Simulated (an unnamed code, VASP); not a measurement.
## Two plane-wave programs on B

```
B
1.0
    -1.06084    1.06084    1.61391
     1.06084   -1.06084    1.61391
     1.06084    1.06084   -1.61391
B
1
Direct
  0.00000 0.00000 0.00000
```

Alike in both runs: task relaxation of cell and atoms; functional PBE; k mesh 10 × 10 × 10; occupations gaussian, width 0.1 eV; no spin polarisation.

```csv
,VASP,unnamed code
version,VASP 6.6.1,unnamed code
potentials or method,"VASP PAW PBE potentials, release 64 (B), cutoff 600 eV","scalar-relativistic, plane waves, PAW"
valence electrons in the cell,3,3
```

VASP gave:

| Property | Result |
| --- | --- |
| gap on the k mesh at the Fermi level, each at its own relaxed structure (eV) | none |
| relaxed volume (Å³/atom) | 5.92 |
| relaxed cell length with the largest relative difference (Å) | 2.058 |

Task: What did the unnamed code give for the same quantities?

Result: gap on the k mesh at the Fermi level, each at its own relaxed structure (eV): none; relaxed volume (Å³/atom): 5.91; relaxed cell length with the largest relative difference (Å): 2.056.

A gap of «none» marks a metal or a gap that the smearing closes.

The k mesh is coarse, so the values compare programs but aren't converged. Noted on VASP's run: the volume moved by over 15 %.
